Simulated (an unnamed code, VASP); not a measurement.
One calculation of Na, two programs

```
Na
1.0
    -4.39946    4.39946    4.39946
     4.39946   -4.39946    4.39946
     4.39946    4.39946   -4.39946
Na
8
Direct
  0.24931 0.24931 0.24931
  0.50000 0.00000 0.25069
  0.25069 0.50000 0.00000
  0.00000 0.25069 0.50000
  0.75069 0.75069 0.75069
  0.50000 0.00000 0.74931
  0.74931 0.50000 0.00000
  0.00000 0.74931 0.50000
```

Alike in both runs: functional PBE; k mesh 6 × 6 × 6; occupations gaussian, width 0.1 eV; no spin polarisation.

The unnamed code relaxed the structure, and its values are those at the end. VASP's run is a single point on that final structure, the one shown.

|  | VASP | unnamed code |
| --- | --- | --- |
| version | VASP 6.6.1 | unnamed code |
| potentials or method | VASP PAW PBE potentials, release 64 (Na_pv) | scalar-relativistic, plane waves, PAW |
| plane-wave cutoff (eV) | 520 | 420 |
| valence electrons in the cell | 56 | 72 |

```tsv
	VASP	unnamed code	unnamed code less VASP
gap on the k mesh at the Fermi level (eV)	none	none	-
pressure (GPa)	0.0	0.0	+0.03
```

A gap of «none» marks a metal or a gap that the smearing closes. VASP's potentials hold 56 valence electrons a cell and the unnamed code's 72, so a difference there can come from the potentials and not from the codes.
